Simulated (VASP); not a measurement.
Write the native input for VASP 6.6.1 that does the following.

```
Task                   : single point
Functional             : PBE
Potentials or basis    : VASP PAW PBE potentials, release 64 (In_d, W_sv, Se)
Cutoff                 : 500 eV
k mesh                 : 3 × 3 × 2
Occupations            : gaussian, width 0.15 eV
Spin                   : no spin polarisation
Dipole correction      : no
Further INCAR settings : ALGO = Normal; EDIFF = 1e-06; NBANDS = 38
```

The structure of In2WSe3 lies in POSCAR:

```
In2WSe3
1.0
    4.6309517063      0.0000000030      0.0000000000
   -2.3154758558      4.0105218199      0.0000000000
    0.0000000000      0.0000000000      6.9231422018
In W Se
2 1 3
Direct
    0.0000000000      0.0000000000      0.7417889959
    0.0000000000      0.0000000000      0.2582110041
    0.3333333333      0.6666666667      0.5000000000
    0.3333333333      0.6666666667      0.0000000000
    0.6666666667      0.3333333333      0.5000000000
    0.6666666667      0.3333333333      0.0000000000
```

The cell was generated, and may not be a known phase.

These files were run (other wordings do the same):

INCAR

```
SYSTEM = In2WSe3
PREC     = Accurate       ! precision mode
ENCUT    = 500            ! plane-wave cutoff, eV
EDIFF    = 1E-6           ! SCF threshold, eV
ISMEAR   = 0              ! smearing method
SIGMA    = 0.15           ! smearing width, eV
LREAL    = .FALSE.        ! projectors in reciprocal space
LASPH    = .TRUE.         ! aspherical terms in the spheres
NELM     = 120            ! most SCF steps
ALGO     = Normal         ! electronic algorithm
ISIF     = 2              ! what is computed and relaxed
LWAVE    = .FALSE.        ! write WAVECAR
LCHARG   = .FALSE.        ! write CHGCAR
GGA      = PE             ! functional
NBANDS   = 38             ! bands
GGA_COMPAT= .FALSE.
```

KPOINTS

```
regular mesh
0
G
  3 3 2
  0 0 0
```

Potentials or basis: VASP PAW PBE potentials, release 64 (In_d, W_sv, Se).

Run with:

```bash
$ cat potpaw_PBE.64/In_d/POTCAR potpaw_PBE.64/W_sv/POTCAR potpaw_PBE.64/Se/POTCAR > POTCAR
$ mpirun -np 1 vasp_std > vasp.out
```

Results of the run:

- Pressure: 0.1 GPa
- Largest force: 0.048 eV/Å
- Band gap on the k mesh: zero (bands 29 and 30 overlap by 0.31 eV)

Caveat: the k points lie up to 0.52 Å⁻¹ apart; spin-orbit coupling is left out, which moves the levels of the heavy elements.

Wall time 38 s on 1 thread of Intel Xeon 8481C (shared host), peak memory 0.25 GiB.
